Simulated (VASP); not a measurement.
# GeSO in VASP: notebook

GeSO is run at these levels: PBE; tasks: single point.

Everything below comes from runs of VASP 6.6.1. Logs are shortened: lines on timing, memory, paths and dates and some standing lists are left out, and cuts for length are marked.

## 1. The cell of the first run

The cell holds a slab with vacuum, 3 atoms: a = 3.158 Å, b = 3.158 Å, c = 28.653 Å, α = 90.00°, β = 90.00°, γ = 120.00°.

## 2. Single point, PBE

INCAR reads:

```
PREC     = Accurate       # precision mode
ENCUT    = 520            # plane-wave cutoff, eV
EDIFF    = 1E-6           # SCF threshold, eV
ISMEAR   = -1             # smearing method
SIGMA    = 0.02           # smearing width, eV
LREAL    = F              # projectors in reciprocal space
LASPH    = T              # aspherical terms in the spheres
NELM     = 80             # most SCF steps
ALGO     = Normal         # electronic algorithm
ISIF     = 2              # what is computed and relaxed
LWAVE    = F              # write WAVECAR
LCHARG   = F              # write CHGCAR
LDIPOL   = T            
IDIPOL   = 3            
DIPOL    = 0.5 0.5 0.314
GGA      = PE             # functional
NBANDS   = 20             # bands
```

KPOINTS reads:

```
Automatic mesh
0
Gamma
  12 12 1
```

POSCAR reads:

```
GeSO
1.0
    3.1581355834      0.0000000000      0.0000000000
   -1.5790677917      2.7350256438      0.0000000000
    0.0000000000      0.0000000000     28.6526853976
Ge O S
1 1 1
Direct
    0.0000000000      0.0000000000      0.3200238484
    0.3333333333      0.6666666667      0.3516694104
    0.6666666667      0.3333333333      0.2706267934
```

Potentials or basis: VASP PAW PBE potentials, release 64 (Ge_d, O, S).

Launch:

```sh
$ cat potpaw_PBE.64/Ge_d/POTCAR potpaw_PBE.64/O/POTCAR potpaw_PBE.64/S/POTCAR > POTCAR
$ mpirun -np 1 vasp_std > vasp.out
```

OUTCAR:

```text
PREC = Accurate
   ENCUT = 520
   EDIFF = 1E-6
   ISMEAR = -1
   LREAL = F
   LASPH = T
   NELM = 80
   ISIF = 2
   GGA = PE

 ion  position               nearest neighbor table
   1  0.000  0.000  0.320-   2 2.04   2 2.04   2 2.04   3 2.31   3 2.31   3 2.31
   2  0.333  0.667  0.352-   1 2.04   1 2.04   1 2.04
   3  0.667  0.333  0.271-   1 2.31   1 2.31   1 2.31

  LATTYP: Found a hexagonal cell.
 ALAT       =     3.1581355834
 C/A-ratio  =     9.0726584217

  Lattice vectors:

 A1 = (   3.1581355834,   0.0000000000,   0.0000000000)
 A2 = (  -1.5790677917,   2.7350256438,   0.0000000000)
 A3 = (   0.0000000000,   0.0000000000,  28.6526853976)

Analysis of symmetry for initial positions (statically):
=====================================================================
 Subroutine PRICEL returns:
 Original cell was already a primitive cell.

 Routine SETGRP: Setting up the symmetry group for a
 hexagonal supercell.

 Subroutine GETGRP returns: Found  6 space group operations
 (whereof  6 operations were pure point group operations)
 out of a pool of 24 trial point group operations.

The static configuration has the point symmetry C_3v.

Analysis of symmetry for dynamics (positions and initial velocities):
=====================================================================
 Subroutine PRICEL returns:
 Original cell was already a primitive cell.

 Routine SETGRP: Setting up the symmetry group for a
 hexagonal supercell.

 Subroutine GETGRP returns: Found  6 space group operations
 (whereof  6 operations were pure point group operations)
 out of a pool of 24 trial point group operations.

The dynamic configuration has the point symmetry C_3v.

 Subroutine INISYM returns: Found  6 space group operations
 (whereof  6 operations are pure point group operations),
 and found     1 'primitive' translations

----------------------------------------------------------------------------------------

                                     Primitive cell

  volume of cell :     247.4899

  direct lattice vectors                    reciprocal lattice vectors
     3.158135583  0.000000000  0.000000000     0.316642517  0.182813642  0.000000000
    -1.579067792  2.735025644  0.000000000     0.000000000  0.365627285  0.000000000
     0.000000000  0.000000000 28.652685398     0.000000000  0.000000000  0.034900743

  length of vectors
     3.158135583  3.158135583 28.652685398     0.365627285  0.365627285  0.034900743

  position of ions in fractional coordinates (direct lattice)
     0.000000000  0.000000000  0.320023848
     0.333333333  0.666666667  0.351669410
     0.666666667  0.333333333  0.270626793

  ion indices of the primitive-cell ions
   primitive index   ion index
                 1           1
                 2           2
                 3           3

----------------------------------------------------------------------------------------

 KPOINTS: Automatic mesh

Automatic generation of k-mesh.
 Grid dimensions read from file:
 generate k-points for:   12   12    1

 Generating k-lattice:

  Cartesian coordinates                     Fractional coordinates (reciprocal lattice)
     0.026386876  0.015234470  0.000000000     0.083333333  0.000000000  0.000000000
     0.000000000  0.030468940  0.000000000     0.000000000  0.083333333  0.000000000
     0.000000000  0.000000000  0.034900743     0.000000000  0.000000000  1.000000000

  Length of vectors
     0.030468940  0.030468940  0.034900743

  Shift w.r.t. Gamma in fractional coordinates (k-lattice)
     0.000000000  0.000000000  0.000000000

 Subroutine IBZKPT returns following result:
 ===========================================

 Found     19 irreducible k-points:

 Following reciprocal coordinates:
            Coordinates               Weight
  0.000000  0.000000  0.000000      1.000000
  0.083333  0.000000  0.000000      6.000000
  0.166667  0.000000  0.000000      6.000000
  0.250000  0.000000  0.000000      6.000000
  0.333333  0.000000  0.000000      6.000000
  0.416667 -0.000000  0.000000      6.000000
[... 11 lines left out ...]
  0.333333  0.250000  0.000000     12.000000
  0.333333  0.333333  0.000000      2.000000
   k-points           NKPTS =     19   k-points in BZ     NKDIM =     19   number of bands    NBANDS=     20
   number of dos      NEDOS =    301   number of ions     NIONS =      3
   total plane-waves  NPLWV = 124416
   dimension x,y,z NGX =    24 NGY =   24 NGZ =  216
   dimension x,y,z NGXF=    48 NGYF=   48 NGZF=  432
   ions per type =               1   1   1
   NGX,Y,Z   is equivalent  to a cutoff of  12.63, 12.63, 12.53 a.u.
   NGXF,Y,Z  is equivalent  to a cutoff of  25.27, 25.27, 25.07 a.u.
 SYSTEM =  unknown system
   PREC   = accura    normal or accurate (medium, high low for compatibility)
   ISTART =      0    job   : 0-new  1-cont  2-samecut
   ICHARG =      2    charge: 1-file 2-atom 10-const
   ISPIN  =      1    spin polarized calculation?
   LNONCOLLINEAR =      F non collinear calculations
   LSORBIT =      F    spin-orbit coupling
   LASPH  =      T    aspherical Exc in radial PAW
   ENCUT  =  520.0 eV  38.22 Ry    6.18 a.u.   5.87  5.87 53.28*2*pi/ulx,y,z
   NELM   =     80;   NELMIN=  2; NELMDL= -5     # of ELM steps
   EDIFF  = 0.1E-05   stopping-criterion for ELM
   LREAL  =      F    real-space projection
   EDIFFG = 0.1E-04   stopping-criterion for IOM
   NSW    =      0    number of steps for IOM
   IBRION =     -1    ionic relax: 0-MD 1-quasi-New 2-CG
   NFREE  =      0    steps in history (QN), initial steepest desc. (CG)
   ISIF   =      2    stress and relaxation
   ISYM   =      2    0-nonsym 1-usesym 2-fastsym
   POTIM  = 0.5000    time-step for ionic-motion
   TEBEG  =    0.0;   TEEND  =   0.0 temperature during run
   PSTRESS=    0.0 pullay stress
   NELECT =      26.0000    total number of electrons
   NUPDOWN=      -1.0000    fix difference up-down
   EMIN   =  10.00;   EMAX   =-10.00  energy-range for DOS
   EFERMI =   0.00;   METHOD = LEGACY
   ISMEAR =    -1;   SIGMA  =   0.02  broadening in eV -4-tet -1-fermi 0-gaus
   EFERMI_NEDOS =   21; number of points for ismear=-14 and -15
   IALGO  =     38    algorithm
   IMIX   =      4    mixing-type and parameters
     AMIX     =   0.40;   BMIX     =  1.00
     AMIX_MAG =   1.60;   BMIX_MAG =  1.00
  volume/ion in A,a.u.               =      82.50       556.71
  Fermi-wavevector in a.u.,A,eV,Ry     =   0.772467  1.459752  8.118675  0.596706
  Thomas-Fermi vector in A             =   1.874105
   LORBIT       =      0    0 simple, 1 ext, 2 COOP (PROOUT), +10 PAW based schemes
   GGA     = PE    functional components
   LHFCALC =     F    Hartree Fock is set to
   AEXX    =    0.0000 exact exchange contribution
   IVDW    =     0    specifies the selected vdW correction
   LEPSILON=     F    determine dielectric tensor
   LRPA    =     F    only Hartree local field effects (RPA)
 non-spin polarized calculation
  energy-cutoff  :      520.00
  volume of cell :      247.49
 maximum number of plane-waves:      6708
 NGX is ok and might be reduce to    24
   NGX = 11   NGY = 11   NGZ =107

 number of electron      26.0000002 magnetization

 dipolmoment           0.000000      0.000000      0.036755 electrons x Angstroem

 Free energy of the ion-electron system (eV)
  ---------------------------------------------------
  ext. energy  EPLUGINS =         0.00000000
  ---------------------------------------------------
  free energy    TOTEN  =       -15.33633691 eV

  energy without entropy =      -15.33633691  energy(sigma->0) =      -15.33633691

 E-fermi :  -3.6751     XC(G=0):  -2.2402

 val. band max:       -4.0149478106   @ k =   0.0000   0.0000   0.0000
 cond. band min:      -3.3504256713   @ k =   0.0000   0.0000   0.0000
 fundamental gap:      0.6645221393
 Fermi energy:        -3.6751398569

 k-point     1 :       0.0000    0.0000    0.0000
  band No.  band energies     occupation
      1     -29.2175      2.00000
      2     -29.2141      2.00000
      3     -29.2141      2.00000
      4     -29.1622      2.00000
      5     -29.1622      2.00000
      6     -23.6712      2.00000
[... 12 lines left out ...]
     19       2.2416      0.00000
     20       2.2416      0.00000

 k-point     2 :       0.0833    0.0000    0.0000
  band No.  band energies     occupation
      1     -29.2259      2.00000
      2     -29.2110      2.00000
      3     -29.2086      2.00000
      4     -29.1642      2.00000
      5     -29.1615      2.00000
      6     -23.6033      2.00000
[... 12 lines left out ...]
     19       2.4734      0.00000
     20       2.5774      0.00000

 k-point     3 :       0.1667    0.0000    0.0000
  band No.  band energies     occupation
      1     -29.2451      2.00000
      2     -29.2041      2.00000
      3     -29.1987      2.00000
      4     -29.1684      2.00000
      5     -29.1580      2.00000
      6     -23.4095      2.00000
[... 12 lines left out ...]
     19       3.0099      0.00000
     20       3.0149      0.00000

 k-point     4 :       0.2500    0.0000    0.0000
  band No.  band energies     occupation
      1     -29.2712      2.00000
      2     -29.1983      2.00000
      3     -29.1903      2.00000
      4     -29.1693      2.00000
      5     -29.1496      2.00000
      6     -23.1224      2.00000
[... 314 lines left out ...]
 k-point    18 :       0.3333    0.2500    0.0000
  band No.  band energies     occupation
      1     -29.2935      2.00000
      2     -29.2247      2.00000
      3     -29.1731      2.00000
      4     -29.1583      2.00000
      5     -29.1423      2.00000
      6     -22.3192      2.00000
[... 12 lines left out ...]
     19       6.3294      0.00000
     20       6.6033      0.00000

 k-point    19 :       0.3333    0.3333    0.0000
  band No.  band energies     occupation
      1     -29.2877      2.00000
      2     -29.2320      2.00000
      3     -29.1623      2.00000
      4     -29.1592      2.00000
      5     -29.1519      2.00000
      6     -22.2693      2.00000
[... 12 lines left out ...]
     19       7.0147      0.00000
     20       7.0945      0.00000

------------------------ aborting loop because EDIFF is reached ----------------------------------------

 vacuum level on the upper side and lower side of the slab       (xc-potential included)         0.371        -0.385

  FORCE on cell =-STRESS in cart. coord.  units (eV):
  Direction    XX          YY          ZZ          XY          YZ          ZX
  --------------------------------------------------------------------------------------
  -------------------------------------------------------------------------------------
  Total        1.3141269      1.3141269      1.0021547      0.0000000      0.0000000      0.0000000
  in kB        8.5072729      8.5072729      6.4876565      0.0000000      0.0000000      0.0000000
  external PRESSURE =       7.8340675 kB  Pullay stress =       0.0000000 kB

 VOLUME and BASIS-vectors are now :
 -----------------------------------------------------------------------------
  energy-cutoff  :      520.00
  volume of cell :      247.49
      direct lattice vectors                 reciprocal lattice vectors
     3.158135583  0.000000000  0.000000000     0.316642517  0.182813642  0.000000000
    -1.579067792  2.735025644  0.000000000     0.000000000  0.365627285  0.000000000
     0.000000000  0.000000000 28.652685398     0.000000000  0.000000000  0.034900743

 POSITION                                       TOTAL-FORCE (eV/Angst)
 -----------------------------------------------------------------------------------
      0.00000      0.00000      9.16954         0.000000      0.000000     -0.013850
     -0.00000      1.82335     10.07627        -0.000000      0.000000      0.456961
      1.57907      0.91168      7.75418         0.000000     -0.000000     -0.443111
 -----------------------------------------------------------------------------------
    total drift:                               -0.000000     -0.000001      0.002271

  FREE ENERGIE OF THE ION-ELECTRON SYSTEM (eV)
  ---------------------------------------------------
  free  energy   TOTEN  =       -15.3363369103 eV

  energy  without entropy=      -15.3363369095  energy(sigma->0) =      -15.33633691

 vacuum level on the upper side and lower side of the slab         2.393         1.623
```

It took 74 s on 1 thread of Intel Xeon 6975P-C (Granite Rapids), shared host; peak memory 0.38 GiB.

What came out:

```yaml
Free_energy: -15.3363 eV
Largest_force: 0.457 eV/Å
Band_gap_on_the_k_mesh: 0.66 eV
```

Forces in eV/Å, atoms in the order of the input:
```
Ge   0.000  0.000 -0.014
O    0.000  0.000  0.457
S    0.000  0.000 -0.443
```

Levels at points of the mesh, in eV from the valence-band top:
```
           k point  band 10  band 11  band 12  band 13  band 14  band 15  band 16  band 17
(0.00, 0.00, 0.00)    -3.41    -2.16     0.00     0.00     0.66     5.11     5.39     5.87
(0.50, 0.00, 0.00)    -4.71    -3.30    -1.80    -1.11     0.98     5.07     6.58     7.37
```

## 3. Single point, PBE (strain +2.0%)

INCAR reads:

```
SYSTEM = GeSO
PREC = Accurate ; ENCUT = 520
EDIFF = 1E-6 ; ISMEAR = -1
SIGMA = 0.02 ; LREAL = .False.
LASPH = .True. ; NELM = 60
ALGO = Normal ; ISIF = 2
LWAVE = .False. ; LCHARG = .True.
LDIPOL = .True. ; IDIPOL = 3
DIPOL = 0.5 0.5 0.314 ; GGA = PE
LELF = .True. ; LVHAR = .True.
LVACPOTAV = .True. ; NBANDS = 20
```

KPOINTS reads:

```
Automatic mesh
0
Gamma
  12 12 1
  0 0 0
```

POSCAR reads:

```
GeSO
1.0
    3.2212982950      0.0000000000      0.0000000000
   -1.6106491475      2.7897261567      0.0000000000
    0.0000000000      0.0000000000     28.6526853976
Ge O S
1 1 1
Direct
    0.0000000000      0.0000000000      0.3200102158
    0.3333333333      0.6666666667      0.3509595110
    0.6666666667      0.3333333333      0.2713503254
```

Potentials or basis: VASP PAW PBE potentials, release 64 (Ge_d, O, S).

Launch:

```sh
$ cat potpaw_PBE.64/Ge_d/POTCAR potpaw_PBE.64/O/POTCAR potpaw_PBE.64/S/POTCAR > POTCAR
$ mpirun -np 1 vasp_std > vasp.out
```

It took 78 s on 1 thread of Intel Xeon 6975P-C (Granite Rapids), shared host; peak memory 0.39 GiB.

It converged, with:

- Free energy: -15.3424 eV
- Largest force: 0.419 eV/Å
- Band gap on the k mesh: 0.82 eV

Forces on the atoms (eV/Å):
```
Ge   0.000  0.000  0.014
O    0.000  0.000  0.405
S    0.000  0.000 -0.419
```

Levels at points of the mesh, in eV from the valence-band top:
| k point | band 9 | band 10 | band 11 | band 12 | band 13 | band 14 | band 15 | band 16 | band 17 | band 18 |
| --- | --- | --- | --- | --- | --- | --- | --- | --- | --- | --- |
| (0.00, 0.00, 0.00) | -3.04 | -3.04 | -1.70 | 0.00 | 0.00 | 0.82 | 4.99 | 5.63 | 6.20 | 6.27 |
| (0.50, 0.00, 0.00) | -6.00 | -4.35 | -2.79 | -1.41 | -0.90 | 1.21 | 5.19 | 6.93 | 7.72 | 8.06 |

Caveat: the cell differs from its parent crystal (strain +2.0%).
